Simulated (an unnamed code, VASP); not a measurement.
One calculation of HfC, two programs

Contents of INCAR:

```
PREC = Accurate
ENCUT = 520
EDIFF = 1E-7
ISMEAR = 0
SIGMA = 0.05
LREAL = False
LASPH = True
NELM = 60
ALGO = Normal
ISIF = 2
LWAVE = False
LCHARG = False
GGA = PS
NBANDS = 14
```

The input KPOINTS:

```
regular mesh
0
Gamma
  12 12 10
```

POSCAR

```
HfC
1.0
    3.2042974695      0.0000000000     -0.0320429747
   -1.6021487348      2.7750030099      0.0160214873
   -0.0288393504      0.0000000000      2.8839350368
Hf C
1 1
Direct
    0.0000000000      0.0000000000      0.0000000000
    0.6666666667      0.3333333333      0.5000000000
```

Input for the unnamed code:

```yaml
crystal:
  lattice:
    - [3.2042974695, 0.0, -0.0320429747]
    - [-1.6021487348, 2.7750030099, 0.0160214873]
    - [-0.0288393504, 0.0, 2.8839350368]
  atoms:
    - { symbol: Hf, position: [0.0, 0.0, 0.0] }
    - { symbol: C, position: [0.6666666667, 0.3333333333, 0.5] }
basis:
  ecutwfc: 420
  ecutrho_ratio: 4
kpoints:
  mp_grid: { grid: [12, 12, 10] }
hamiltonian:
  xc: pbesol
scf:
  occupations: { method: gaussian, width: 0.05 }
output:
  forces: true
  stress: true
  eigenvalues: true
```

Change from the starting cell: strain e5 = -0.02, atoms carried along.

Alike in both runs: task single point; functional PBEsol; k mesh 12 × 12 × 10; occupations gaussian, width 0.05 eV; no spin polarisation.

|  | VASP | unnamed code |
| --- | --- | --- |
| version | VASP 6.6.1 | unnamed code |
| potentials or method | VASP PAW PBE potentials, release 64 (Hf_pv, C) | scalar-relativistic, plane waves, PAW |
| plane-wave cutoff (eV) | 520 | 420 |
| valence electrons in the cell | 14 | 30 |

|  | VASP | unnamed code | unnamed code less VASP |
| --- | --- | --- | --- |
| gap on the k mesh at the Fermi level (eV) | none | none | - |
| pressure (GPa) | -0.6 | 0.1 | +0.63 |
| traceless stress, the component that is largest in VASP (GPa) | -1.47 | -1.46 | +0.008 |

VASP's potentials were made for PBE, not for PBEsol. A gap of «none» marks a metal or a gap that the smearing closes. VASP's potentials hold 14 valence electrons a cell and the unnamed code's 30, so a difference there can come from the potentials and not from the codes.

Neither program's run includes spin-orbit coupling.

How long it took:

|  | unnamed code | VASP |
| --- | --- | --- |
| wall time | 8.3 s | not given |
| run on | 4 threads | 1 core |
| processor | not recorded | Intel Xeon Platinum 8259CL (Skylake/Cascade Lake) |
| launch command | `dft run input.yaml --threads 4 --pin off --max-ram 4096MiB --backend cpu --events-out ev --progress --plain --runs-dir out` | `mpirun -np 1 vasp_std > vasp.out` |

Each run was timed once on a host shared with other jobs, which can slow it. A run may also have computed things that aren't shown. The unnamed code was a development build. These times show the scale of the cost.
